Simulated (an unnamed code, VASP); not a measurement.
**GaB2Ir2: VASP beside the unnamed code**

File INCAR:

```
PREC = Accurate
ENCUT = 500
EDIFF = 1E-6
ISMEAR = -1
SIGMA = 0.1
LREAL = False
LASPH = True
NELM = 120
ALGO = Normal
ISIF = 2
LWAVE = False
LCHARG = False
GGA = CA
NBANDS = 48
GGA_COMPAT = False
```

The input KPOINTS:

```
regular mesh
0
Gamma
  6 6 6
```

Contents of POSCAR:

```
GaB2Ir2
1.0
    0.0000000000      4.3225870000      2.7740330000
    0.0000000000     -4.3225870000      2.7740330000
    4.9060610000      0.0000000000     -2.7740330000
Ir B Ga
4 4 2
Direct
    0.7456600000      0.4956600000      0.9913200000
    0.0043400000      0.7543400000      0.5086800000
    0.2543400000      0.5043400000      0.0086800000
    0.9956600000      0.2456600000      0.4913200000
    0.6970000000      0.8030000000      0.2500000000
    0.0530000000      0.4470000000      0.2500000000
    0.3030000000      0.1970000000      0.7500000000
    0.9470000000      0.5530000000      0.7500000000
    0.3750000000      0.1250000000      0.2500000000
    0.6250000000      0.8750000000      0.7500000000
```

Input for the unnamed code:

```yaml
crystal:
  lattice:
    - [0.0, 4.322587, 2.774033]
    - [0.0, -4.322587, 2.774033]
    - [4.906061, 0.0, -2.774033]
  atoms:
    - { symbol: Ir, position: [0.74566, 0.49566, 0.99132] }
    - { symbol: Ir, position: [0.00434, 0.75434, 0.50868] }
    - { symbol: Ir, position: [0.25434, 0.50434, 0.00868] }
    - { symbol: Ir, position: [0.99566, 0.24566, 0.49132] }
    - { symbol: B, position: [0.697, 0.803, 0.25] }
    - { symbol: B, position: [0.053, 0.447, 0.25] }
    - { symbol: B, position: [0.303, 0.197, 0.75] }
    - { symbol: B, position: [0.947, 0.553, 0.75] }
    - { symbol: Ga, position: [0.375, 0.125, 0.25] }
    - { symbol: Ga, position: [0.625, 0.875, 0.75] }
  symmetry: { tolerance: 0.0003 }
kpoints:
  mp_grid: { grid: [6, 6, 6], shift: [0, 0, 0] }
  band_path:
    path:
      - [0.0, 0.0, 0.0]
      - [-0.5, 0.5, 0.0]
      - [-0.5, 0.5, 0.5]
      - [0.0, 0.0, 0.5]
      - [0.0, 0.0, 0.0]
      - [0.43288942, 0.43288942, -0.43288942]
      - [-0.43288942, 0.56711058, 0.43288942]
      - [-0.5, 0.5, 0.5]
      - [-0.5, 0.5, 0.0]
      - [-0.27303401, 0.72696599, -0.22696599]
      - [0.27303401, 0.27303401, 0.22696599]
    npoints: 6
magnetization:
  spin_polarized: false
scf:
  occupations: { method: fermi_dirac }
  lower_state_search: "off"
  max_iter: 200
hamiltonian:
  pseudopotentials: { kind: paw }
  xc: lda
basis:
  ecutwfc: 420
  fft_grid_basis: typed
output:
  forces: true
  stress: true
  eigenvalues: true
  bader: true
  populations: true
  elf: true
  write_potential: true
  volumetric_format: npy
  dos:
    e_range: [-12, 8]
    de: 0.05
    projected: { site_lists: { B: [B], Ga: [Ga], Ir: [Ir] } }
checkpoint:
  read: saved_state
```

Alike in both runs: task single point; functional LDA; k mesh 6 × 6 × 6; no spin polarisation.

```csv
,VASP,unnamed code
version,VASP 6.6.1,unnamed code
potentials or method,"VASP PAW LDA potentials, release 64 (Ir, B, Ga_d)",PAW plane waves
plane-wave cutoff (eV),500,420
occupations,"fermi-dirac, width 0.1 eV",fermi-dirac
valence electrons in the cell,74,106
```

VASP gave:

* rms of the force components (eV/Å): 0.921

Task: Estimate the unnamed code's values.

Result: rms of the force components (eV/Å): 0.877.

LDA's correlation is that of Perdew and Zunger in VASP and of Perdew and Wang (1992) in the unnamed code. Atom by atom the forces differ by 0.049 eV/Å (rms over components). VASP's potentials hold 74 valence electrons a cell and the unnamed code's 106, so a difference there can come from the potentials and not from the codes.

Spin-orbit coupling is off throughout.
